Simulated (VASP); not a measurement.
# Se (P3_121) in VASP: relaxation of cell and atoms with PBE

Aim: the relaxation of cell and atoms of Se with PBE.

Program: VASP 6.6.1. These are calculated values, not measurements. Logs are shortened: lines on timing, memory, paths and dates and some standing lists are left out, and cuts for length are marked.

### Step 1. The cell of the first run

The structure is trigonal, space group P3_121 (No. 152). The conventional cell has a = 4.522 Å, b = 4.522 Å, c = 5.045 Å, α = 90.00°, β = 90.00°, γ = 120.00°. Se (site symmetry 2) has 2 Se at 2.40 Å within 3.2 Å.

### Step 2. Relaxation of cell and atoms, PBE

Contents of INCAR:

```
SYSTEM = Se
PREC = Accurate ; ENCUT = 600
EDIFF = 1E-6 ; ISMEAR = 0
SIGMA = 0.05 ; LREAL = .FALSE.
LASPH = .TRUE. ; NELM = 100
ALGO = Normal ; ISIF = 3
LWAVE = .FALSE. ; LCHARG = .FALSE.
GGA = PE ; IBRION = 2
NSW = 50 ; EDIFFG = -0.01
```

Contents of KPOINTS:

```
regular mesh
0
G
  12 12 8
  0 0 0
```

Contents of POSCAR:

```
Se
1.0
    4.5215357485      0.0000000000      0.0000000000
   -2.2607678742      3.9157648223      0.0000000000
    0.0000000000      0.0000000000      5.0447134452
Se
3
Direct
    0.2188008803      0.0000000000      0.8333333333
    0.0000000000      0.2188008803      0.1666666667
    0.7811991197      0.7811991197      0.5000000000
```

Potentials or basis: VASP PAW PBE potentials, release 64 (Se).

Run with:

```console
$ cat potpaw_PBE.64/Se/POTCAR > POTCAR
$ mpirun -np 1 vasp_std > vasp.out
```

OUTCAR:

```text
SYSTEM = Se
   PREC = Accurate
   ENCUT = 600
   EDIFF = 1E-6
   ISMEAR = 0
   LREAL = .FALSE.
   LASPH = .TRUE.
   NELM = 100
   ISIF = 3
   GGA = PE
   IBRION = 2
   NSW = 50
   EDIFFG = -0.01

 ion  position               nearest neighbor table
   1  0.219  0.000  0.833-   3 2.40   2 2.40
   2  0.000  0.219  0.167-   3 2.40   1 2.40
   3  0.781  0.781  0.500-   2 2.40   1 2.40

  LATTYP: Found a hexagonal cell.
 ALAT       =     4.5215357485
 C/A-ratio  =     1.1157079642

  Lattice vectors:

 A1 = (   4.5215357485,   0.0000000000,   0.0000000000)
 A2 = (  -2.2607678742,   3.9157648223,   0.0000000000)
 A3 = (   0.0000000000,   0.0000000000,   5.0447134452)

Analysis of symmetry for initial positions (statically):
=====================================================================
 Subroutine PRICEL returns:
 Original cell was already a primitive cell.

 Routine SETGRP: Setting up the symmetry group for a
 hexagonal supercell.

 Subroutine GETGRP returns: Found  6 space group operations
 (whereof  2 operations were pure point group operations)
 out of a pool of 24 trial point group operations.

The static configuration has the point symmetry C_2 .
 The point group associated with its full space group is D_3 .

Analysis of symmetry for dynamics (positions and initial velocities):
=====================================================================
 Subroutine PRICEL returns:
 Original cell was already a primitive cell.

 Routine SETGRP: Setting up the symmetry group for a
 hexagonal supercell.

 Subroutine GETGRP returns: Found  6 space group operations
 (whereof  2 operations were pure point group operations)
 out of a pool of 24 trial point group operations.

The dynamic configuration has the point symmetry C_2 .
 The point group associated with its full space group is D_3 .

 Subroutine INISYM returns: Found  6 space group operations
 (whereof  2 operations are pure point group operations),
 and found     1 'primitive' translations

----------------------------------------------------------------------------------------

                                     Primitive cell

  volume of cell :      89.3180

  direct lattice vectors                    reciprocal lattice vectors
     4.521535748  0.000000000  0.000000000     0.221163794  0.127688976  0.000000000
    -2.260767874  3.915764822  0.000000000     0.000000000  0.255377952  0.000000000
     0.000000000  0.000000000  5.044713445     0.000000000  0.000000000  0.198227315

  length of vectors
     4.521535748  4.521535748  5.044713445     0.255377952  0.255377952  0.198227315

  position of ions in fractional coordinates (direct lattice)
     0.218800880  0.000000000  0.833333333
     0.000000000  0.218800880  0.166666667
     0.781199120  0.781199120  0.500000000

  ion indices of the primitive-cell ions
   primitive index   ion index
                 1           1
                 2           2
                 3           3

----------------------------------------------------------------------------------------

 KPOINTS: regular mesh

Automatic generation of k-mesh.
 Grid dimensions read from file:
 generate k-points for:   12   12    8

 Generating k-lattice:

  Cartesian coordinates                     Fractional coordinates (reciprocal lattice)
     0.018430316  0.010640748  0.000000000     0.083333333  0.000000000  0.000000000
     0.000000000  0.021281496  0.000000000     0.000000000  0.083333333  0.000000000
     0.000000000  0.000000000  0.024778414     0.000000000  0.000000000  0.125000000

  Length of vectors
     0.021281496  0.021281496  0.024778414

  Shift w.r.t. Gamma in fractional coordinates (k-lattice)
     0.000000000  0.000000000  0.000000000

 Subroutine IBZKPT returns following result:
 ===========================================

 Found    131 irreducible k-points:

 Following reciprocal coordinates:
            Coordinates               Weight
  0.000000  0.000000  0.000000      1.000000
  0.083333  0.000000  0.000000      6.000000
  0.166667 -0.000000  0.000000      6.000000
  0.250000  0.000000  0.000000      6.000000
  0.333333  0.000000  0.000000      6.000000
  0.416667  0.000000  0.000000      6.000000
[... 16 lines left out ...]
  0.166667 -0.000000  0.125000      6.000000
  0.000000  0.166667  0.125000      6.000000
 [... further k-points ...]
   k-points           NKPTS =    131   k-points in BZ     NKDIM =    131   number of bands    NBANDS=     13
   number of dos      NEDOS =    301   number of ions     NIONS =      3
   total plane-waves  NPLWV =  51840
   dimension x,y,z NGX =    36 NGY =   36 NGZ =   40
   dimension x,y,z NGXF=    72 NGYF=   72 NGZF=   80
   ions per type =               3
   NGX,Y,Z   is equivalent  to a cutoff of  13.24, 13.24, 13.18 a.u.
   NGXF,Y,Z  is equivalent  to a cutoff of  26.47, 26.47, 26.36 a.u.
 SYSTEM =  Se
   PREC   = accura    normal or accurate (medium, high low for compatibility)
   ISTART =      0    job   : 0-new  1-cont  2-samecut
   ICHARG =      2    charge: 1-file 2-atom 10-const
   ISPIN  =      1    spin polarized calculation?
   LNONCOLLINEAR =      F non collinear calculations
   LSORBIT =      F    spin-orbit coupling
   LASPH  =      T    aspherical Exc in radial PAW
   ENCUT  =  600.0 eV  44.10 Ry    6.64 a.u.   9.03  9.03 10.08*2*pi/ulx,y,z
   NELM   =    100;   NELMIN=  2; NELMDL= -5     # of ELM steps
   EDIFF  = 0.1E-05   stopping-criterion for ELM
   LREAL  =      F    real-space projection
   EDIFFG = -.1E-01   stopping-criterion for IOM
   NSW    =     50    number of steps for IOM
   IBRION =      2    ionic relax: 0-MD 1-quasi-New 2-CG
   NFREE  =      1    steps in history (QN), initial steepest desc. (CG)
   ISIF   =      3    stress and relaxation
   ISYM   =      2    0-nonsym 1-usesym 2-fastsym
   POTIM  = 0.5000    time-step for ionic-motion
   TEBEG  =    0.0;   TEEND  =   0.0 temperature during run
   PSTRESS=    0.0 pullay stress
   NELECT =      18.0000    total number of electrons
   NUPDOWN=      -1.0000    fix difference up-down
   EMIN   =  10.00;   EMAX   =-10.00  energy-range for DOS
   EFERMI =   0.00;   METHOD = LEGACY
   ISMEAR =     0;   SIGMA  =   0.05  broadening in eV -4-tet -1-fermi 0-gaus
   EFERMI_NEDOS =   21; number of points for ismear=-14 and -15
   IALGO  =     38    algorithm
   IMIX   =      4    mixing-type and parameters
     AMIX     =   0.40;   BMIX     =  1.00
     AMIX_MAG =   1.60;   BMIX_MAG =  1.00
  volume/ion in A,a.u.               =      29.77       200.92
  Fermi-wavevector in a.u.,A,eV,Ry     =   0.959812  1.813781 12.534207  0.921238
  Thomas-Fermi vector in A             =   2.089041
   LORBIT       =      0    0 simple, 1 ext, 2 COOP (PROOUT), +10 PAW based schemes
   GGA     = PE    functional components
   LHFCALC =     F    Hartree Fock is set to
   AEXX    =    0.0000 exact exchange contribution
   IVDW    =     0    specifies the selected vdW correction
   LEPSILON=     F    determine dielectric tensor
   LRPA    =     F    only Hartree local field effects (RPA)
 conjugate gradient relaxation of ions
 non-spin polarized calculation
 Gauss-broadening in eV      SIGMA  =   0.05
  energy-cutoff  :      600.00
  volume of cell :       89.32
 maximum number of plane-waves:      3012
   NGX = 19   NGY = 19   NGZ = 21

--------------------------------------- Ionic step        1  -------------------------------------------

 number of electron      18.0000001 magnetization

 Free energy of the ion-electron system (eV)
  ---------------------------------------------------
  ext. energy  EPLUGINS =         0.00000000
  ---------------------------------------------------
  free energy    TOTEN  =       -10.51099689 eV

  energy without entropy =      -10.51099689  energy(sigma->0) =      -10.51099689

------------------------ aborting loop because EDIFF is reached ----------------------------------------

  FORCE on cell =-STRESS in cart. coord.  units (eV):
  Direction    XX          YY          ZZ          XY          YZ          ZX
  --------------------------------------------------------------------------------------
  -------------------------------------------------------------------------------------
  Total        0.0508724      0.0508724      0.0756801      0.0000000      0.0000000     -0.0000000
  in kB        0.9125436      0.9125436      1.3575411      0.0000000      0.0000000     -0.0000000
  external PRESSURE =       1.0608761 kB  Pullay stress =       0.0000000 kB
[... 59 lines left out ...]
  energy  without entropy=      -10.5109974741  energy(sigma->0) =      -10.51099747

--------------------------------------- Ionic step        3  -------------------------------------------

 number of electron      18.0000001 magnetization

 Free energy of the ion-electron system (eV)
  ---------------------------------------------------
  ext. energy  EPLUGINS =         0.00000000
  ---------------------------------------------------
  free energy    TOTEN  =       -10.51106616 eV

  energy without entropy =      -10.51106616  energy(sigma->0) =      -10.51106616

 E-fermi :   2.0540     XC(G=0):  -8.4230

 val. band max:        1.8241569210   @ k =   0.5000   0.0000   0.5000
 cond. band min:       2.8392980484   @ k =   0.3333   0.3333   0.5000
 fundamental gap:      1.0151411274
 Fermi energy:         2.0540033619

 k-point     1 :       0.0000    0.0000    0.0000
  band No.  band energies     occupation
      1     -13.5381      2.00000
      2      -9.7303      2.00000
      3      -9.7303      2.00000
      4      -1.8937      2.00000
      5      -1.8937      2.00000
      6      -1.5915      2.00000
      7      -0.0198      2.00000
      8      -0.0198      2.00000
      9       1.5127      2.00000
     10       3.7490      0.00000
     11       3.7490      0.00000
     12       4.1201      0.00000
     13       7.7112      0.00000
[... 353 lines left out ...]
 k-point    24 :       0.0000    0.1667    0.1250
  band No.  band energies     occupation
      1     -13.3890      2.00000
      2     -10.4904      2.00000
      3      -9.0765      2.00000
      4      -2.3506      2.00000
      5      -2.2869      2.00000
      6      -1.3786      2.00000
      7      -0.0270      2.00000
      8       0.4189      2.00000
      9       1.2872      2.00000
     10       3.5770      0.00000
     11       3.6913      0.00000
     12       4.2712      0.00000
     13       8.0810      0.00000

 [... further k-points ...]

------------------------ aborting loop because EDIFF is reached ----------------------------------------

  FORCE on cell =-STRESS in cart. coord.  units (eV):
  Direction    XX          YY          ZZ          XY          YZ          ZX
  --------------------------------------------------------------------------------------
  -------------------------------------------------------------------------------------
  Total        0.0024176      0.0024176     -0.0063147      0.0000000      0.0000000      0.0000000
  in kB        0.0433059      0.0433059     -0.1131146      0.0000000      0.0000000      0.0000000
  external PRESSURE =      -0.0088343 kB  Pullay stress =       0.0000000 kB
[... 18 lines left out ...]
  FREE ENERGIE OF THE ION-ELECTRON SYSTEM (eV)
  ---------------------------------------------------
  free  energy   TOTEN  =       -10.5110661647 eV

  energy  without entropy=      -10.5110661647  energy(sigma->0) =      -10.51106616

 reached required accuracy - stopping structural energy minimisation
```

Wall time 95 s (1 thread of Intel Xeon 6975P-C (Granite Rapids), shared host); peak memory 0.33 GiB.

Results:

| Item | Value |
| --- | --- |
| Free energy | -10.5111 eV |
| Relaxed volume | 29.81 Å³/atom |
| Relaxed cell | a = 4.523 Å, b = 4.523 Å, c = 5.048 Å, α = 90.00°, β = 90.00°, γ = 120.00° |
| Space group after relaxing (to 0.1 Å) | P3_121 (No. 152) |
| Energy gained by relaxing | 0.0 meV/atom |
| Ionic steps | 3 |
| Pressure after relaxing | 0.0 GPa |
| Band gap on the k mesh | 1.02 eV (least direct gap 1.23 eV) |

Forces in eV/Å, atoms in the order of the input:
```
Se   0.003  0.000  0.000
Se  -0.001  0.003  0.000
Se  -0.001 -0.003  0.000
```

Final structure:
```xyz
3
Lattice="4.5233 0.0000 0.0000 -2.2617 3.9173 0.0000 0.0000 0.0000 5.0477" Properties=species:S:1:pos:R:3 pbc="T T T"
Se    0.9904    0.0000    4.2064
Se   -0.4952    0.8577    0.8413
Se    1.7665    3.0596    2.5239
```

A k mesh can miss the band edges.
